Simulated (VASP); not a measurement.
# Be16H (a cell with a defect) in VASP: further runs

Runs on Be16H (a cell with a defect). Level: PBE. Tasks: single point.

All numbers are computed with VASP 6.6.1; they aren't measurements. Logs are shortened: lines on timing, memory, paths and dates and some standing lists are left out, and cuts for length are marked.

### 1 The cell of the first run

The cell holds a defect, 17 atoms: a = 4.580 Å, b = 3.966 Å, c = 7.177 Å, α = 90.00°, β = 90.00°, γ = 90.00°.

### 2 Single point, PBE

The input, INCAR:

```
PREC = Accurate ; ENCUT = 520
EDIFF = 1E-6 ; ISMEAR = 0
SIGMA = 0.05 ; LREAL = Auto
LASPH = True ; NELM = 100
ALGO = Normal ; ISIF = 2
LWAVE = False ; LCHARG = True
GGA = PE ; LELF = True
LVHAR = True ; NBANDS = 30
```

The input, KPOINTS:

```
regular mesh
0
Gamma
  5 6 4
```

The input, POSCAR:

```
Be16H
1.0
   -2.2900000000     -3.9663960000      0.0000000000
    3.4350000000     -1.9831980000      0.0000000000
    0.0000000000      0.0000000000      7.1768600000
Be H
16 1
Direct
    0.7498368636      0.4998790153     -0.0035622821
    0.4896669348      0.3361782477      0.2458937474
    0.7496734341      0.5102774859      0.5030955042
    0.4987452021      0.3336994215      0.7492159524
    0.4980892228     -0.0016362969     -0.0011156690
    0.2506812619      0.8315674206      0.2505546994
    0.4931444061     -0.0064315313      0.5040985891
    0.2498607227      0.8287808020      0.7532540693
    0.2501077452      0.4994910441     -0.0023284556
    0.0113819030      0.3391824041      0.2452873541
    0.2500810267      0.4992071473      0.5007532542
    0.0011100676      0.3338320392      0.7491062944
    0.0015625476     -0.0015009508     -0.0013235593
    0.7491289434      0.8241229346      0.2461977801
    0.0060580327     -0.0061837278      0.5036075665
    0.7499313767      0.8387615292      0.7517343239
    0.7531096271      0.1752119494      0.3330094219
```

Potentials or basis: VASP PAW PBE potentials, release 64 (Be, H).

Run with:

```console
$ cat potpaw_PBE.64/Be/POTCAR potpaw_PBE.64/H/POTCAR > POTCAR
$ mpirun -np 1 vasp_std > vasp.out
```

OUTCAR:

```text
PREC = Accurate
   ENCUT = 520
   EDIFF = 1E-6
   ISMEAR = 0
   LREAL = Auto
   LASPH = True
   NELM = 100
   ISIF = 2
   GGA = PE

 ion  position               nearest neighbor table
   1  0.750  0.500  0.996-  14 2.21  16 2.21   4 2.21  12 2.22  10 2.24   2 2.25   9 2.29   5 2.29
                            13 2.29   9 2.29  13 2.30   5 2.30
   2  0.490  0.336  0.246-  17 1.50   9 2.19  10 2.19   5 2.22  11 2.23   1 2.25   6 2.25  14 2.27
                             6 2.28   7 2.30   3 2.30  14 2.35
   3  0.750  0.510  0.503-  16 2.21   4 2.22  12 2.22  14 2.22   7 2.25  15 2.25  11 2.29  11 2.29
                             2 2.30  10 2.31  15 2.36   7 2.36
   4  0.499  0.334  0.749-   1 2.21  11 2.22   9 2.22   7 2.22   3 2.22   5 2.23   8 2.27  16 2.28
                            12 2.28  12 2.30   8 2.30  16 2.31
   5  0.498  0.998  0.999-   8 2.20  16 2.21   2 2.22  14 2.22   4 2.23   6 2.23  13 2.27   9 2.28
                             1 2.29   9 2.29   1 2.30  13 2.31
   6  0.251  0.832  0.251-   7 2.23  11 2.23  15 2.23   5 2.23  13 2.24  10 2.24   9 2.24   2 2.25
                             2 2.28  14 2.28  10 2.29  14 2.30
   7  0.493  0.994  0.504-   8 2.21   4 2.22  16 2.22   6 2.23  15 2.23   3 2.25  11 2.25  14 2.29
                            11 2.29   2 2.30  15 2.35   3 2.36
   8  0.250  0.829  0.753-   9 2.19  13 2.20   5 2.20   7 2.21  15 2.21  11 2.23  12 2.27   4 2.27
                            16 2.29  16 2.29   4 2.30  12 2.30
   9  0.250  0.499  0.998-  10 2.18   8 2.19   2 2.19   4 2.22  12 2.22   6 2.24   5 2.28  13 2.28
                             1 2.29   5 2.29  13 2.29   1 2.29
  10  0.011  0.339  0.245-  17 1.49   9 2.18   2 2.19  11 2.23  13 2.23   6 2.24   1 2.24  14 2.27
                             6 2.29  15 2.31   3 2.31  14 2.37
  11  0.250  0.499  0.501-  12 2.22   4 2.22  10 2.23   6 2.23   2 2.23   8 2.23   7 2.25  15 2.26
                             3 2.29   3 2.29   7 2.29  15 2.30
  12  0.001  0.334  0.749-  11 2.22   1 2.22   9 2.22  15 2.22   3 2.22  13 2.23   8 2.27  16 2.28
                             4 2.28   4 2.30   8 2.30  16 2.31
  13  0.002  0.998  0.999-   8 2.20  16 2.21  10 2.23  14 2.23  12 2.23   6 2.24   5 2.27   9 2.28
                             1 2.29   9 2.29   1 2.30   5 2.31
  14  0.749  0.824  0.246-  17 1.53   1 2.21   3 2.22   5 2.22  13 2.23  10 2.27   2 2.27   6 2.28
                            15 2.29   7 2.29   6 2.30   2 2.35  10 2.37
  15  0.006  0.994  0.504-   8 2.21  12 2.22  16 2.22   6 2.23   7 2.23   3 2.25  11 2.26  14 2.29
                            11 2.30  10 2.31   7 2.35   3 2.36
  16  0.750  0.839  0.752-  13 2.21   5 2.21   3 2.21   1 2.21   7 2.22  15 2.22   4 2.28  12 2.28
                             8 2.29   8 2.29  12 2.31   4 2.31
  17  0.753  0.175  0.333-  10 1.49   2 1.50  14 1.53

  LATTYP: Found a simple orthorhombic cell.
 ALAT       =     3.9663962620
 B/A-ratio  =     1.1547004875
 C/A-ratio  =     1.8094157835

  Lattice vectors:

 A1 = (  -3.4350000000,   1.9831980000,   0.0000000000)
 A2 = (  -2.2900000000,  -3.9663960000,   0.0000000000)
 A3 = (   0.0000000000,   0.0000000000,   7.1768600000)

Analysis of symmetry for initial positions (statically):
=====================================================================
 Subroutine PRICEL returns:
 Original cell was already a primitive cell.

 Routine SETGRP: Setting up the symmetry group for a
 simple orthorhombic supercell.

 Subroutine GETGRP returns: Found  1 space group operations
 (whereof  1 operations were pure point group operations)
 out of a pool of  8 trial point group operations.

The static configuration has the point symmetry C_1 .

Analysis of symmetry for dynamics (positions and initial velocities):
=====================================================================
 Subroutine PRICEL returns:
 Original cell was already a primitive cell.

 Routine SETGRP: Setting up the symmetry group for a
 simple orthorhombic supercell.

 Subroutine GETGRP returns: Found  1 space group operations
 (whereof  1 operations were pure point group operations)
 out of a pool of  8 trial point group operations.

The dynamic configuration has the point symmetry C_1 .

 Subroutine INISYM returns: Found  1 space group operations
 (whereof  1 operations are pure point group operations),
 and found     1 'primitive' translations

----------------------------------------------------------------------------------------

                                     Primitive cell

  volume of cell :     130.3755

  direct lattice vectors                    reciprocal lattice vectors
[... 58 lines left out ...]
     0.036390102 -0.021009837  0.000000000    -0.000000000  0.166666667  0.000000000
     0.000000000  0.000000000  0.034834175     0.000000000  0.000000000  0.250000000

  Length of vectors
     0.043668125  0.042019671  0.034834175

  Shift w.r.t. Gamma in fractional coordinates (k-lattice)
     0.000000000  0.000000000  0.000000000

 Subroutine IBZKPT returns following result:
 ===========================================

 Found     62 irreducible k-points:

 Following reciprocal coordinates:
            Coordinates               Weight
  0.000000  0.000000  0.000000      1.000000
  0.200000  0.000000  0.000000      2.000000
  0.400000  0.000000  0.000000      2.000000
  0.000000  0.166667  0.000000      2.000000
  0.200000  0.166667  0.000000      2.000000
 -0.200000  0.166667  0.000000      2.000000
[... 16 lines left out ...]
  0.000000  0.166667 -0.250000      2.000000
  0.200000  0.166667  0.250000      2.000000
 [... further k-points ...]
   k-points           NKPTS =     62   k-points in BZ     NKDIM =     62   number of bands    NBANDS=     30
   number of dos      NEDOS =    301   number of ions     NIONS =     17
   total plane-waves  NPLWV =  58320
   dimension x,y,z NGX =    36 NGY =   30 NGZ =   54
   dimension x,y,z NGXF=    72 NGYF=   60 NGZF=  108
   ions per type =              16   1
   NGX,Y,Z   is equivalent  to a cutoff of  13.07, 12.57, 12.51 a.u.
   NGXF,Y,Z  is equivalent  to a cutoff of  26.13, 25.15, 25.02 a.u.
 SYSTEM =  unknown system
   PREC   = accura    normal or accurate (medium, high low for compatibility)
   ISTART =      0    job   : 0-new  1-cont  2-samecut
   ICHARG =      2    charge: 1-file 2-atom 10-const
   ISPIN  =      1    spin polarized calculation?
   LNONCOLLINEAR =      F non collinear calculations
   LSORBIT =      F    spin-orbit coupling
   LASPH  =      T    aspherical Exc in radial PAW
   ENCUT  =  520.0 eV  38.22 Ry    6.18 a.u.   8.52  7.37 13.34*2*pi/ulx,y,z
   NELM   =    100;   NELMIN=  2; NELMDL= -5     # of ELM steps
   EDIFF  = 0.1E-05   stopping-criterion for ELM
   LREAL  =      T    real-space projection
   EDIFFG = 0.1E-04   stopping-criterion for IOM
   NSW    =      0    number of steps for IOM
   IBRION =     -1    ionic relax: 0-MD 1-quasi-New 2-CG
   NFREE  =      0    steps in history (QN), initial steepest desc. (CG)
   ISIF   =      2    stress and relaxation
   ISYM   =      2    0-nonsym 1-usesym 2-fastsym
   POTIM  = 0.5000    time-step for ionic-motion
   TEBEG  =    0.0;   TEEND  =   0.0 temperature during run
   PSTRESS=    0.0 pullay stress
   NELECT =      33.0000    total number of electrons
   NUPDOWN=      -1.0000    fix difference up-down
   EMIN   =  10.00;   EMAX   =-10.00  energy-range for DOS
   EFERMI =   0.00;   METHOD = LEGACY
   ISMEAR =     0;   SIGMA  =   0.05  broadening in eV -4-tet -1-fermi 0-gaus
   EFERMI_NEDOS =   21; number of points for ismear=-14 and -15
   IALGO  =     38    algorithm
   IMIX   =      4    mixing-type and parameters
     AMIX     =   0.40;   BMIX     =  1.00
     AMIX_MAG =   1.60;   BMIX_MAG =  1.00
  volume/ion in A,a.u.               =       7.67        51.75
  Fermi-wavevector in a.u.,A,eV,Ry     =   1.035573  1.956950 14.591049  1.072412
  Thomas-Fermi vector in A             =   2.169923
   LORBIT       =      0    0 simple, 1 ext, 2 COOP (PROOUT), +10 PAW based schemes
   GGA     = PE    functional components
   LHFCALC =     F    Hartree Fock is set to
   AEXX    =    0.0000 exact exchange contribution
   IVDW    =     0    specifies the selected vdW correction
   LEPSILON=     F    determine dielectric tensor
   LRPA    =     F    only Hartree local field effects (RPA)
 non-spin polarized calculation
 Gauss-broadening in eV      SIGMA  =   0.05
  energy-cutoff  :      520.00
  volume of cell :      130.38
 maximum number of plane-waves:      3532
 NGX is ok and might be reduce to    36

 number of electron      33.0000000 magnetization

 Free energy of the ion-electron system (eV)
  ---------------------------------------------------
  ext. energy  EPLUGINS =         0.00000000
  ---------------------------------------------------
  free energy    TOTEN  =       -61.66006482 eV

  energy without entropy =      -61.65728169  energy(sigma->0) =      -61.65867326

 E-fermi :   7.3452     XC(G=0): -10.5839

 val. band max:        7.3321788996   @ k =   0.4000   0.0000   0.0000
 cond. band min:       7.3458593609   @ k =   0.4000   0.3333   0.0000
 fundamental gap:      0.0136804613
 Fermi energy:         7.3451649697

 k-point     1 :       0.0000    0.0000    0.0000
  band No.  band energies     occupation
      1      -5.1317      2.00000
      2      -2.9996      2.00000
      3      -2.1815      2.00000
      4      -0.2238      2.00000
      5       0.9715      2.00000
      6       1.5373      2.00000
[... 733 lines left out ...]
     27      11.8980      0.00000
     28      12.2969      0.00000

 [... further k-points ...]

 [bands above 28 left out]

------------------------ aborting loop because EDIFF is reached ----------------------------------------

  FORCE on cell =-STRESS in cart. coord.  units (eV):
  Direction    XX          YY          ZZ          XY          YZ          ZX
  --------------------------------------------------------------------------------------
  -------------------------------------------------------------------------------------
  Total        0.3637058      0.7907726     -0.4133468      0.2899053      0.0480099     -0.0395401
  in kB        4.4695601      9.7177604     -5.0795958      3.5626301      0.5899906     -0.4859063
  external PRESSURE =       3.0359082 kB  Pullay stress =       0.0000000 kB

 VOLUME and BASIS-vectors are now :
 -----------------------------------------------------------------------------
  energy-cutoff  :      520.00
  volume of cell :      130.38
      direct lattice vectors                 reciprocal lattice vectors
    -2.290000000 -3.966396000  0.000000000    -0.109170306 -0.189088533  0.000000000
     3.435000000 -1.983198000  0.000000000     0.218340611 -0.126059022  0.000000000
     0.000000000  0.000000000  7.176860000     0.000000000  0.000000000  0.139336702

 POSITION                                       TOTAL-FORCE (eV/Angst)
 -----------------------------------------------------------------------------------
     -0.00004     -3.96551      7.15129        -0.032219      0.014194     -0.022820
      0.03344     -2.60892      1.76474        -0.022330     -0.029573     -0.073396
      0.03605     -3.98548      3.61065         0.007215     -0.010042     -0.065811
      0.00413     -2.64001      5.37702         0.000527     -0.000813     -0.049556
      2.28875     -3.95557      7.16885         0.002118     -0.016387     -0.010447
      2.28237     -2.64346      1.79820        -0.006862      0.011555     -0.040963
[... 9 lines left out ...]
      1.16380     -4.63796      5.39509         0.006755     -0.003365     -0.034058
     -1.12277     -3.33461      2.38996         0.023648      0.008694      0.717993
 -----------------------------------------------------------------------------------
    total drift:                               -0.000761      0.000206      0.002030

  FREE ENERGIE OF THE ION-ELECTRON SYSTEM (eV)
  ---------------------------------------------------
  free  energy   TOTEN  =       -61.6600648203 eV

  energy  without entropy=      -61.6572816930  energy(sigma->0) =      -61.65867326
```

Wall time 9.8 min (1 thread of Oxide Virtual Turin-like, shared host); peak memory 0.28 GiB.

Results:

- Free energy: -61.6601 eV
- Pressure: 0.3 GPa
- Largest force: 0.718 eV/Å
- Band gap on the k mesh: zero (an odd number of electrons rules out a gap without spin polarisation)

Forces in eV/Å, atoms in the order of the input:
```
Be  -0.032  0.014 -0.023
Be  -0.022 -0.030 -0.073
Be   0.007 -0.010 -0.066
Be   0.001 -0.001 -0.050
Be   0.002 -0.016 -0.010
Be  -0.007  0.012 -0.041
Be   0.000  0.017 -0.052
Be   0.003 -0.002 -0.027
Be   0.004 -0.007 -0.045
Be  -0.007  0.064 -0.064
Be   0.009 -0.007 -0.048
Be  -0.002  0.001 -0.054
Be   0.011  0.000 -0.008
Be   0.025 -0.028 -0.073
Be  -0.022 -0.014 -0.049
Be   0.007 -0.003 -0.034
H    0.024  0.009  0.718
```

Stress tensor (GPa, compression positive):
```
 0.45  0.36 -0.05
 0.36  0.97  0.06
-0.05  0.06 -0.51
```

Levels at points of the mesh, in eV from the Fermi level:
```
           k point  band 12  band 13  band 14  band 15  band 16  band 17  band 18  band 19  band 20  band 21
(0.00, 0.00, 0.00)    -4.17    -4.06    -3.63    -0.38     0.17     0.38     0.64     0.84     1.08     1.12
(0.00, 0.50, 0.00)    -4.01    -3.66    -3.65    -2.72    -2.57     0.01     0.70     0.75     0.79     0.94
(0.00, 0.00, 0.50)    -3.56    -2.46    -2.11    -2.02    -1.93     0.38     1.45     1.62     1.76     1.78
(0.00, 0.50, 0.50)    -4.93    -3.82    -3.78    -3.59    -3.54     0.80     1.62     1.66     1.97     2.14
```

### 3 Single point, PBE

The input, INCAR:

```
SYSTEM = Be16H
PREC = Accurate
ENCUT = 520
EDIFF = 1E-6
ISMEAR = 0
SIGMA = 0.05
LREAL = Auto
LASPH = .True.
NELM = 80
ALGO = Normal
ISIF = 2
LWAVE = .False.
LCHARG = .False.
GGA = PE
NBANDS = 30
```

The input, KPOINTS:

```
regular mesh
0
Gamma
  5 6 4
  0 0 0
```

The input, POSCAR:

```
Be16H
1.0
   -2.2900000000     -3.9663960000      0.0000000000
    3.4350000000     -1.9831980000      0.0000000000
    0.0000000000      0.0000000000      7.1768600000
Be H
16 1
Direct
    0.7496761090      0.5036000843     -0.0046011766
    0.4860394860      0.3374685365      0.2469067252
    0.7495220086      0.5095285006      0.5045423765
    0.4986049092      0.3337505799      0.7495878420
    0.4971245761     -0.0026310686     -0.0030681942
    0.2510672540      0.8324125216      0.2503537759
    0.4943359599     -0.0055244983      0.5047442754
    0.2496383097      0.8282438804      0.7519101668
    0.2500377712      0.4981480338     -0.0018445393
    0.0156451564      0.3426612542      0.2464842563
    0.2499306965      0.4976824731      0.5009180895
    0.0009759429      0.3339621279      0.7494473906
    0.0021323049     -0.0023167458     -0.0031568123
    0.7484554662      0.8185956383      0.2472949173
    0.0045347717     -0.0051017097      0.5043532966
    0.7498452582      0.8384799538      0.7510840395
    0.7539141563      0.1732801799      0.2913508136
```

Potentials or basis: VASP PAW PBE potentials, release 64 (Be, H).

Run with:

```console
$ cat potpaw_PBE.64/Be/POTCAR potpaw_PBE.64/H/POTCAR > POTCAR
$ mpirun -np 1 vasp_std > vasp.out
```

Wall time 8.4 min (1 thread of Oxide Virtual Turin-like, shared host); peak memory 0.28 GiB.

The run converged. Its results:

| Item | Value |
| --- | --- |
| Free energy | -61.4209 eV |
| Pressure | 1.1 GPa |
| Largest force | 0.698 eV/Å |
| Band gap on the k mesh | zero (an odd number of electrons rules out a gap without spin polarisation) |

Forces on the atoms (eV/Å):
```
Be  -0.030  0.010 -0.030
Be   0.007 -0.003 -0.101
Be   0.021 -0.018 -0.044
Be   0.001 -0.001 -0.044
Be   0.003 -0.021 -0.017
Be   0.002  0.009 -0.030
Be  -0.005  0.021 -0.030
Be   0.001 -0.001 -0.007
Be  -0.001 -0.003 -0.041
Be  -0.015  0.021 -0.102
Be  -0.003  0.000 -0.049
Be  -0.002  0.000 -0.046
Be   0.015  0.000 -0.017
Be   0.009 -0.018 -0.087
Be  -0.025 -0.011 -0.033
Be   0.008 -0.004 -0.018
H    0.012  0.019  0.697
```

Stress tensor (GPa, compression positive):
```
 0.60  0.74 -0.02
 0.74  1.63  0.05
-0.02  0.05  1.18
```

Levels at points of the mesh, in eV from the Fermi level:
| k point | band 14 | band 15 | band 16 | band 17 | band 18 | band 19 |
| --- | --- | --- | --- | --- | --- | --- |
| (0.00, 0.00, 0.00) | -3.52 | -0.59 | 0.25 | 0.51 | 0.89 | 1.01 |
| (0.00, 0.50, 0.00) | -3.52 | -2.49 | -2.45 | -0.24 | 0.86 | 0.90 |
| (0.00, 0.00, 0.50) | -1.91 | -1.87 | -1.80 | 0.32 | 1.58 | 1.76 |
| (0.00, 0.50, 0.50) | -3.61 | -3.48 | -3.42 | 0.78 | 1.82 | 1.84 |
